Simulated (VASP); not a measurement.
Set up this calculation in VASP 6.6.1, as the native input.

```
Task                   : single point
Functional             : PBEsol
Dispersion             : D3(BJ)
Potentials or basis    : VASP PAW PBE potentials, release 64 (O, Hf_pv, C)
Cutoff                 : 520 eV
k mesh                 : 12 × 12 × 1
Occupations            : gaussian, width 0.04 eV
Spin                   : no spin polarisation
Dipole correction      : yes
Further INCAR settings : ALGO = Normal; EDIFF = 1e-06; NBANDS = 26; NELMDL = -8
```

The structure of Hf2CO2 lies in POSCAR:

```
Hf2CO2
1.0
    3.1813365169      0.0000000000      0.0000000000
   -1.5906682585      2.7551182416      0.0000000000
    0.0000000000      0.0000000000     25.9800000000
O Hf C
2 2 1
Direct
    0.0000000000      0.0000000000      0.5279332126
    0.3333333333      0.6666666667      0.7071455489
    0.3333333333      0.6666666667      0.5646211531
    0.0000000000      0.0000000000      0.6702088058
    0.6666666667      0.3333333333      0.6173915448
```

The input as run:

INCAR

```
SYSTEM = Hf2CO2
PREC = Accurate
ENCUT = 520
EDIFF = 1E-6
ISMEAR = 0
SIGMA = 0.04
LREAL = .FALSE.
LASPH = .TRUE.
NELM = 120
ALGO = Normal
ISIF = 2
LWAVE = .FALSE.
LCHARG = .TRUE.
LDIPOL = .TRUE.
IDIPOL = 3
DIPOL = 0.5 0.5 0.617
GGA = PS
IVDW = 12
LELF = .TRUE.
LVHAR = .TRUE.
LVACPOTAV = .TRUE.
NBANDS = 26
GGA_COMPAT = .FALSE.
NELMDL = -8
```

KPOINTS

```
regular mesh
0
G
  12 12 1
  0 0 0
```

Potentials or basis: VASP PAW PBE potentials, release 64 (O, Hf_pv, C).

The run is started by

```sh
$ cat potpaw_PBE.64/O/POTCAR potpaw_PBE.64/Hf_pv/POTCAR potpaw_PBE.64/C/POTCAR > POTCAR
$ mpirun -np 1 vasp_std > vasp.out
```

Results of the run:

```yaml
Largest_force: 0.184 eV/Å
Band_gap_on_the_k_mesh: 0.80 eV (least direct gap 1.89 eV)
Dispersion_energy_per_atom: -0.171 eV
Ionisation_potential_of_the_upper_face: 5.57 eV
```

Caveat: the PAW data sets were made with another functional, which shifts forces and pressure a little; spin-orbit coupling is left out, which moves the levels of the heavy elements.

Wall time 5.6 min on 1 thread of Intel Xeon 8481C, with other jobs on the host, peak memory 0.39 GiB.
